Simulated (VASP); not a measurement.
# SnS (Pnma) in VASP: notebook

Aim: see how the results for SnS move with the level of theory and the settings. Levels: BLYP, PBEsol, RPBE+D3(BJ), PBE exchange alone. Tasks: single point.

All numbers are computed with VASP 6.6.1; they aren't measurements. Logs are shortened: lines on timing, memory, paths and dates and some standing lists are left out, and cuts for length are marked.

**What was measured.**

“Linear dichroism of the optical properties of SnS and SnSe van der Waals crystals”, 2024, arxiv:2409.17412 reports, for a bulk crystal of SnS at 300 K: band gap 1.09 eV (indirect).

The runs below are set against these values where they give the same quantity.

**1. The cell of the first run**

It takes space group Pnma (No. 62, orthorhombic). Conventional cell: a = 11.200 Å, b = 3.987 Å, c = 4.334 Å, α = 90.00°, β = 90.00°, γ = 90.00°. Within 3.5 Å of Sn (site symmetry m) lie 6 S at 2.63 to 3.39 Å and 2 Sn at 3.49 Å. Within 3.5 Å of S (site symmetry m) lie 6 Sn at 2.63 to 3.39 Å.

**2. Single point, BLYP**

Input file INCAR:

```
PREC = Accurate
ENCUT = 500
EDIFF = 1E-6
ISMEAR = -1
SIGMA = 0.05
LREAL = False
LASPH = True
NELM = 120
ALGO = Normal
ISIF = 2
LWAVE = False
LCHARG = True
GGA = B5
ALDAX = 1.0
AGGAX = 1.0
AGGAC = 1.0
ALDAC = 0.0
LELF = True
LVHAR = True
NBANDS = 50
GGA_COMPAT = False
```

Input file KPOINTS:

```
regular mesh
0
Gamma
  3 7 6
```

Input file POSCAR:

```
SnS
1.0
   11.2000000000      0.0000000000      0.0000000000
    0.0000000000      3.9870000000      0.0000000000
    0.0000000000      0.0000000000      4.3340000000
Sn S
4 4
Direct
    0.8806000000      0.7500000000      0.8802000000
    0.6194000000      0.2500000000      0.3802000000
    0.3806000000      0.7500000000      0.6198000000
    0.1194000000      0.2500000000      0.1198000000
    0.1492000000      0.7500000000      0.5207000000
    0.3508000000      0.2500000000      0.0207000000
    0.6492000000      0.7500000000      0.9793000000
    0.8508000000      0.2500000000      0.4793000000
```

Potentials or basis: VASP PAW PBE potentials, release 64 (Sn_d, S).

Started as:

```console
cat potpaw_PBE.64/Sn_d/POTCAR potpaw_PBE.64/S/POTCAR > POTCAR
mpirun -np 1 vasp_std > vasp.out
```

OUTCAR:

```text
PREC = Accurate
   ENCUT = 500
   EDIFF = 1E-6
   ISMEAR = -1
   LREAL = False
   LASPH = True
   NELM = 120
   ISIF = 2
   GGA = B5

 ion  position               nearest neighbor table
   1  0.881  0.750  0.880-   7 2.63   8 2.67   8 2.67   4 3.49   4 3.49
   2  0.619  0.250  0.380-   8 2.63   7 2.67   7 2.67   3 3.49   3 3.49
   3  0.381  0.750  0.620-   5 2.63   6 2.67   6 2.67   2 3.49   2 3.49
   4  0.119  0.250  0.120-   6 2.63   5 2.67   5 2.67   1 3.49   1 3.49
   5  0.149  0.750  0.521-   3 2.63   4 2.67   4 2.67
   6  0.351  0.250  0.021-   4 2.63   3 2.67   3 2.67
   7  0.649  0.750  0.979-   1 2.63   2 2.67   2 2.67
   8  0.851  0.250  0.479-   2 2.63   1 2.67   1 2.67

  LATTYP: Found a simple orthorhombic cell.
 ALAT       =     3.9870000000
 B/A-ratio  =     1.0870328568
 C/A-ratio  =     2.8091296714

  Lattice vectors:

 A1 = (   0.0000000000,   3.9870000000,   0.0000000000)
 A2 = (   0.0000000000,   0.0000000000,   4.3340000000)
 A3 = (  11.2000000000,   0.0000000000,   0.0000000000)

Analysis of symmetry for initial positions (statically):
=====================================================================
 Subroutine PRICEL returns:
 Original cell was already a primitive cell.

 Routine SETGRP: Setting up the symmetry group for a
 simple orthorhombic supercell.

 Subroutine GETGRP returns: Found  8 space group operations
 (whereof  2 operations were pure point group operations)
 out of a pool of  8 trial point group operations.

The static configuration has the point symmetry S_2 .
 The point group associated with its full space group is D_2h.

Analysis of symmetry for dynamics (positions and initial velocities):
=====================================================================
 Subroutine PRICEL returns:
 Original cell was already a primitive cell.

 Routine SETGRP: Setting up the symmetry group for a
 simple orthorhombic supercell.

 Subroutine GETGRP returns: Found  8 space group operations
 (whereof  2 operations were pure point group operations)
 out of a pool of  8 trial point group operations.

The dynamic configuration has the point symmetry S_2 .
 The point group associated with its full space group is D_2h.

 Subroutine INISYM returns: Found  8 space group operations
 (whereof  2 operations are pure point group operations),
 and found     1 'primitive' translations

----------------------------------------------------------------------------------------

[... 110 lines left out ...]
   ISIF   =      2    stress and relaxation
   ISYM   =      2    0-nonsym 1-usesym 2-fastsym
   POTIM  = 0.5000    time-step for ionic-motion
   TEBEG  =    0.0;   TEEND  =   0.0 temperature during run
   PSTRESS=    0.0 pullay stress
   NELECT =      80.0000    total number of electrons
   NUPDOWN=      -1.0000    fix difference up-down
   EMIN   =  10.00;   EMAX   =-10.00  energy-range for DOS
   EFERMI =   0.00;   METHOD = LEGACY
   ISMEAR =    -1;   SIGMA  =   0.05  broadening in eV -4-tet -1-fermi 0-gaus
   EFERMI_NEDOS =   21; number of points for ismear=-14 and -15
   IALGO  =     38    algorithm
   IMIX   =      4    mixing-type and parameters
     AMIX     =   0.40;   BMIX     =  1.00
     AMIX_MAG =   1.60;   BMIX_MAG =  1.00
  volume/ion in A,a.u.               =      24.19       163.25
  Fermi-wavevector in a.u.,A,eV,Ry     =   1.219515  2.304549 20.234810  1.487217
  Thomas-Fermi vector in A             =   2.354764
   LORBIT       =      0    0 simple, 1 ext, 2 COOP (PROOUT), +10 PAW based schemes
   GGA     = B5    functional components
   LHFCALC =     F    Hartree Fock is set to
   AEXX    =    0.0000 exact exchange contribution
   IVDW    =     0    specifies the selected vdW correction
   LEPSILON=     F    determine dielectric tensor
   LRPA    =     F    only Hartree local field effects (RPA)
 non-spin polarized calculation
  energy-cutoff  :      500.00
  volume of cell :      193.53
 maximum number of plane-waves:      4940
 NGX is ok and might be reduce to    84
   NGX = 41   NGY = 15   NGZ = 15

 number of electron      80.0000033 magnetization

 Free energy of the ion-electron system (eV)
  ---------------------------------------------------
  ext. energy  EPLUGINS =         0.00000000
  ---------------------------------------------------
  free energy    TOTEN  =       -30.49543886 eV

  energy without entropy =      -30.49543737  energy(sigma->0) =      -30.49543812

 E-fermi :   7.0832     XC(G=0):  -9.2491

 val. band max:        6.5136282306   @ k =   0.3333   0.0000   0.5000
 cond. band min:       7.6116490032   @ k =   0.0000   0.0000   0.0000
 fundamental gap:      1.0980207726
 Fermi energy:         7.0831893969

 k-point     1 :       0.0000    0.0000    0.0000
  band No.  band energies     occupation
      1     -14.6615      2.00000
      2     -14.6428      2.00000
      3     -14.6393      2.00000
      4     -14.6307      2.00000
      5     -14.6290      2.00000
      6     -14.6238      2.00000
[... 1261 lines left out ...]
     49      11.8153      0.00000
     50      12.0419      0.00000

 [... further k-points ...]

------------------------ aborting loop because EDIFF is reached ----------------------------------------

  FORCE on cell =-STRESS in cart. coord.  units (eV):
  Direction    XX          YY          ZZ          XY          YZ          ZX
  --------------------------------------------------------------------------------------
  -------------------------------------------------------------------------------------
  Total        8.3649672      8.0439528      7.7200390      0.0000000      0.0000000      0.0000000
  in kB       69.2503003     66.5927472     63.9111913      0.0000000      0.0000000      0.0000000
  external PRESSURE =      66.5847463 kB  Pullay stress =       0.0000000 kB

 VOLUME and BASIS-vectors are now :
 -----------------------------------------------------------------------------
  energy-cutoff  :      500.00
  volume of cell :      193.53
      direct lattice vectors                 reciprocal lattice vectors
    11.200000000  0.000000000  0.000000000     0.089285714  0.000000000  0.000000000
     0.000000000  3.987000000  0.000000000     0.000000000  0.250815149  0.000000000
     0.000000000  0.000000000  4.334000000     0.000000000  0.000000000  0.230733733

 POSITION                                       TOTAL-FORCE (eV/Angst)
 -----------------------------------------------------------------------------------
      9.86272      2.99025      3.81479         0.180352      0.000000      0.096021
      6.93728      0.99675      1.64779        -0.180352      0.000000      0.096021
      4.26272      2.99025      2.68621         0.180352      0.000000     -0.096021
      1.33728      0.99675      0.51921        -0.180352     -0.000000     -0.096021
      1.67104      2.99025      2.25671        -0.151835      0.000000      0.116687
      3.92896      0.99675      0.08971         0.151835      0.000000      0.116687
      7.27104      2.99025      4.24429        -0.151835      0.000000     -0.116687
      9.52896      0.99675      2.07729         0.151835     -0.000000     -0.116687
 -----------------------------------------------------------------------------------
    total drift:                                0.000000     -0.000000      0.000000

  FREE ENERGIE OF THE ION-ELECTRON SYSTEM (eV)
  ---------------------------------------------------
  free  energy   TOTEN  =       -30.4954388629 eV

  energy  without entropy=      -30.4954373709  energy(sigma->0) =      -30.49543812
```

OSZICAR:

```text
N       E                     dE             d eps       ncg     rms          rms(c)
DAV:   1     0.908473703731E+03    0.90847E+03   -0.36096E+04  3472   0.208E+03
DAV:   2     0.135254565984E+03   -0.77322E+03   -0.74582E+03  3208   0.613E+02
DAV:   3    -0.203106823975E+02   -0.15557E+03   -0.14839E+03  3800   0.211E+02
DAV:   4    -0.318342365461E+02   -0.11524E+02   -0.11324E+02  3830   0.586E+01
DAV:   5    -0.322813605709E+02   -0.44712E+00   -0.44581E+00  3948   0.122E+01    0.113E+01
DAV:   6    -0.304484549986E+02    0.18329E+01   -0.39132E+00  4442   0.986E+00    0.775E+00
DAV:   7    -0.304943330311E+02   -0.45878E-01   -0.12277E+00  4196   0.367E+00    0.385E+00
DAV:   8    -0.304973293598E+02   -0.29963E-02   -0.11308E-01  4370   0.217E+00    0.446E-01
DAV:   9    -0.304949946195E+02    0.23347E-02   -0.21633E-02  4306   0.956E-01    0.174E-01
DAV:  10    -0.304953371979E+02   -0.34258E-03   -0.21038E-03  4000   0.198E-01    0.108E-01
DAV:  11    -0.304954542078E+02   -0.11701E-03   -0.53120E-04  4390   0.131E-01    0.456E-02
DAV:  12    -0.304954368631E+02    0.17345E-04   -0.10015E-04  4246   0.567E-02    0.101E-02
DAV:  13    -0.304954385785E+02   -0.17154E-05   -0.90247E-06  3144   0.179E-02    0.343E-03
DAV:  14    -0.304954388629E+02   -0.28448E-06   -0.17532E-06  2584   0.810E-03
   1 F= -.30495439E+02 E0= -.30495438E+02  d E =-.149207E-05
```

stdout:

```text
POSCAR found type information on POSCAR SnS
 POSCAR found :  2 types and       8 ions
 scaLAPACK will be used
 -----------------------------------------------------------------------------
|                                                                             |
|                                                                             |
|     You enforced a specific xc type in the INCAR file but a different       |
|     I HOPE YOU KNOW WHAT YOU ARE DOING!                                     |
|                                                                             |
 -----------------------------------------------------------------------------

 LDA part: xc-table for (Slater(with rela. corr.)+VWN5), standard interpolation
 POSCAR, INCAR and KPOINTS ok, starting setup
 FFT: planning ... GRIDC
 FFT: planning ... GRID_SOFT
 FFT: planning ... GRID
 WAVECAR not read
 entering main loop
```

Run time: 6.8 min. Hardware: 1 thread of Oxide Virtual Turin-like, shared host; peak memory 0.35 GiB.

What came out:

- Free energy: -30.4954 eV
- Pressure: 6.7 GPa
- Largest force: 0.204 eV/Å
- Band gap on the k mesh: 1.10 eV (least direct gap 1.20 eV)

Forces on the atoms (eV/Å):
```
Sn   0.180  0.000  0.096
Sn  -0.180  0.000  0.096
Sn   0.180  0.000 -0.096
Sn  -0.180  0.000 -0.096
S   -0.152  0.000  0.117
S    0.152  0.000  0.117
S   -0.152  0.000 -0.117
S    0.152  0.000 -0.117
```

Caveat: the cell stands under pressure; the PAW data sets were made with another functional, which shifts forces and pressure a little; spin-orbit coupling is left out, which moves the levels of the heavy elements.

**3. Single point, BLYP**

This run uses another cell than the first one, of 24.68 Å³/atom.

Changes to INCAR since step 2:

```diff
@@ -11,3 +11,3 @@
 LWAVE = False
-LCHARG = True
+LCHARG = False
 GGA = B5
@@ -17,4 +17,2 @@
 ALDAC = 0.0
-LELF = True
-LVHAR = True
 NBANDS = 50
```

KPOINTS is that of step 2.

Changes to POSCAR since step 2:

```diff
@@ -2,5 +2,5 @@
 1.0
-   11.2000000000      0.0000000000      0.0000000000
-    0.0000000000      3.9870000000      0.0000000000
-    0.0000000000      0.0000000000      4.3340000000
+   11.2741743471      0.0000000000      0.0000000000
+    0.0000000000      4.0134047430      0.0000000000
+    0.0000000000      0.0000000000      4.3627028232
 Sn S
```

Potentials or basis: VASP PAW PBE potentials, release 64 (Sn_d, S).

Started as:

```console
cat potpaw_PBE.64/Sn_d/POTCAR potpaw_PBE.64/S/POTCAR > POTCAR
mpirun -np 1 vasp_std > vasp.out
```

OUTCAR:

```text
PREC = Accurate
   ENCUT = 500
   EDIFF = 1E-6
   ISMEAR = -1
   LREAL = False
   LASPH = True
   NELM = 120
   ISIF = 2
   GGA = B5

 ion  position               nearest neighbor table
   1  0.881  0.750  0.880-   7 2.64   8 2.68   8 2.68   4 3.52   4 3.52
   2  0.619  0.250  0.380-   8 2.64   7 2.68   7 2.68   3 3.52   3 3.52
   3  0.381  0.750  0.620-   5 2.64   6 2.68   6 2.68   2 3.52   2 3.52
   4  0.119  0.250  0.120-   6 2.64   5 2.68   5 2.68   1 3.52   1 3.52
   5  0.149  0.750  0.521-   3 2.64   4 2.68   4 2.68
   6  0.351  0.250  0.021-   4 2.64   3 2.68   3 2.68
   7  0.649  0.750  0.979-   1 2.64   2 2.68   2 2.68
   8  0.851  0.250  0.479-   2 2.64   1 2.68   1 2.68

  LATTYP: Found a simple orthorhombic cell.
 ALAT       =     4.0134047430
 B/A-ratio  =     1.0870328568
 C/A-ratio  =     2.8091296715

  Lattice vectors:

 A1 = (   0.0000000000,   4.0134047430,   0.0000000000)
 A2 = (   0.0000000000,   0.0000000000,   4.3627028232)
 A3 = (  11.2741743471,   0.0000000000,   0.0000000000)

Analysis of symmetry for initial positions (statically):
=====================================================================
 Subroutine PRICEL returns:
 Original cell was already a primitive cell.

 Routine SETGRP: Setting up the symmetry group for a
 simple orthorhombic supercell.

 Subroutine GETGRP returns: Found  8 space group operations
 (whereof  2 operations were pure point group operations)
 out of a pool of  8 trial point group operations.

The static configuration has the point symmetry S_2 .
 The point group associated with its full space group is D_2h.

Analysis of symmetry for dynamics (positions and initial velocities):
=====================================================================
 Subroutine PRICEL returns:
 Original cell was already a primitive cell.

 Routine SETGRP: Setting up the symmetry group for a
 simple orthorhombic supercell.

 Subroutine GETGRP returns: Found  8 space group operations
[... 141 lines left out ...]
   GGA     = B5    functional components
   LHFCALC =     F    Hartree Fock is set to
   AEXX    =    0.0000 exact exchange contribution
   IVDW    =     0    specifies the selected vdW correction
   LEPSILON=     F    determine dielectric tensor
   LRPA    =     F    only Hartree local field effects (RPA)
 non-spin polarized calculation
  energy-cutoff  :      500.00
  volume of cell :      197.40
 maximum number of plane-waves:      5054
 NGX is ok and might be reduce to    84
   NGX = 41   NGY = 15   NGZ = 15

 number of electron      80.0000051 magnetization

 Free energy of the ion-electron system (eV)
  ---------------------------------------------------
  ext. energy  EPLUGINS =         0.00000000
  ---------------------------------------------------
  free energy    TOTEN  =       -30.64172118 eV

  energy without entropy =      -30.64172020  energy(sigma->0) =      -30.64172069

 E-fermi :   6.8254     XC(G=0):  -9.1606

 val. band max:        6.2281371479   @ k =   0.3333   0.0000   0.5000
 cond. band min:       7.3887221289   @ k =   0.0000   0.2857   0.0000
 fundamental gap:      1.1605849810
 Fermi energy:         6.8254002271

 k-point     1 :       0.0000    0.0000    0.0000
  band No.  band energies     occupation
      1     -14.8907      2.00000
      2     -14.8750      2.00000
      3     -14.8714      2.00000
      4     -14.8644      2.00000
      5     -14.8623      2.00000
      6     -14.8573      2.00000
[... 1261 lines left out ...]
     49      11.4938      0.00000
     50      11.7151      0.00000

 [... further k-points ...]

------------------------ aborting loop because EDIFF is reached ----------------------------------------

  FORCE on cell =-STRESS in cart. coord.  units (eV):
  Direction    XX          YY          ZZ          XY          YZ          ZX
  --------------------------------------------------------------------------------------
  -------------------------------------------------------------------------------------
  Total        6.7954028      6.4591140      6.2466422      0.0000000     -0.0000000      0.0000000
  in kB       55.1534207     52.4240049     50.6995237      0.0000000     -0.0000000      0.0000000
  external PRESSURE =      52.7589831 kB  Pullay stress =       0.0000000 kB

 VOLUME and BASIS-vectors are now :
 -----------------------------------------------------------------------------
  energy-cutoff  :      500.00
  volume of cell :      197.40
      direct lattice vectors                 reciprocal lattice vectors
    11.274174347  0.000000000  0.000000000     0.088698291  0.000000000  0.000000000
     0.000000000  4.013404743  0.000000000     0.000000000  0.249165002  0.000000000
     0.000000000  0.000000000  4.362702823     0.000000000  0.000000000  0.229215704

 POSITION                                       TOTAL-FORCE (eV/Angst)
 -----------------------------------------------------------------------------------
      9.92804      3.01005      3.84005         0.071982     -0.000000      0.024695
      6.98322      1.00335      1.65870        -0.071982     -0.000000      0.024695
      4.29095      3.01005      2.70400         0.071982     -0.000000     -0.024695
      1.34614      1.00335      0.52265        -0.071982      0.000000     -0.024695
      1.68211      3.01005      2.27166        -0.090856      0.000000      0.053354
      3.95498      1.00335      0.09031         0.090856     -0.000000      0.053354
      7.31919      3.01005      4.27239        -0.090856     -0.000000     -0.053354
      9.59207      1.00335      2.09104         0.090856     -0.000000     -0.053354
 -----------------------------------------------------------------------------------
    total drift:                                0.000000     -0.000000      0.000000

  FREE ENERGIE OF THE ION-ELECTRON SYSTEM (eV)
  ---------------------------------------------------
  free  energy   TOTEN  =       -30.6417211837 eV

  energy  without entropy=      -30.6417201965  energy(sigma->0) =      -30.64172069
```

OSZICAR:

```text
N       E                     dE             d eps       ncg     rms          rms(c)
DAV:   1     0.899763735611E+03    0.89976E+03   -0.36166E+04  3454   0.207E+03
DAV:   2     0.131892782157E+03   -0.76787E+03   -0.74055E+03  3208   0.602E+02
DAV:   3    -0.206673599681E+02   -0.15256E+03   -0.14529E+03  3852   0.209E+02
DAV:   4    -0.320219011221E+02   -0.11355E+02   -0.11162E+02  3792   0.582E+01
DAV:   5    -0.324786264311E+02   -0.45673E+00   -0.45545E+00  3936   0.122E+01    0.109E+01
DAV:   6    -0.305886969382E+02    0.18899E+01   -0.40417E+00  4394   0.990E+00    0.752E+00
DAV:   7    -0.306383466383E+02   -0.49650E-01   -0.11873E+00  4200   0.358E+00    0.387E+00
DAV:   8    -0.306435461170E+02   -0.51995E-02   -0.10172E-01  4380   0.206E+00    0.433E-01
DAV:   9    -0.306412177586E+02    0.23284E-02   -0.20184E-02  4330   0.913E-01    0.173E-01
DAV:  10    -0.306415977642E+02   -0.38001E-03   -0.20125E-03  3870   0.193E-01    0.104E-01
DAV:  11    -0.306417359052E+02   -0.13814E-03   -0.48946E-04  4504   0.125E-01    0.446E-02
DAV:  12    -0.306417202384E+02    0.15667E-04   -0.98561E-05  4228   0.552E-02    0.112E-02
DAV:  13    -0.306417211837E+02   -0.94533E-06   -0.93623E-06  3284   0.194E-02
   1 F= -.30641721E+02 E0= -.30641721E+02  d E =-.987222E-06
```

It took 6.2 min on 1 thread of Oxide Virtual Turin-like, shared host; peak memory 0.35 GiB.

Results:

```
Free energy            : -30.6417 eV
Pressure               : 5.3 GPa
Largest force          : 0.105 eV/Å
Band gap on the k mesh : 1.16 eV (least direct gap 1.25 eV)
```

Forces in eV/Å, atoms in the order of the input:
```
Sn   0.072  0.000  0.025
Sn  -0.072  0.000  0.025
Sn   0.072  0.000 -0.025
Sn  -0.072  0.000 -0.025
S   -0.091  0.000  0.053
S    0.091  0.000  0.053
S   -0.091  0.000 -0.053
S    0.091  0.000 -0.053
```

Stress tensor (GPa, compression positive):
```
5.52 0.00 0.00
0.00 5.24 0.00
0.00 0.00 5.07
```

Levels at points of the mesh, in eV from the valence-band top:
| k point | band 36 | band 37 | band 38 | band 39 | band 40 | band 41 | band 42 | band 43 | band 44 | band 45 |
| --- | --- | --- | --- | --- | --- | --- | --- | --- | --- | --- |
| (0.00, 0.00, 0.00) | -1.90 | -1.69 | -1.06 | -0.63 | -0.41 | 1.16 | 3.18 | 3.28 | 3.31 | 3.51 |
| (0.00, 0.00, 0.50) | -1.56 | -0.77 | -0.77 | -0.01 | -0.01 | 1.69 | 1.69 | 2.11 | 2.11 | 2.35 |

Caveat: the cell stands under pressure; the PAW data sets were made with another functional, which shifts forces and pressure a little; spin-orbit coupling is left out, which moves the levels of the heavy elements.

[end of part 1 of 2]
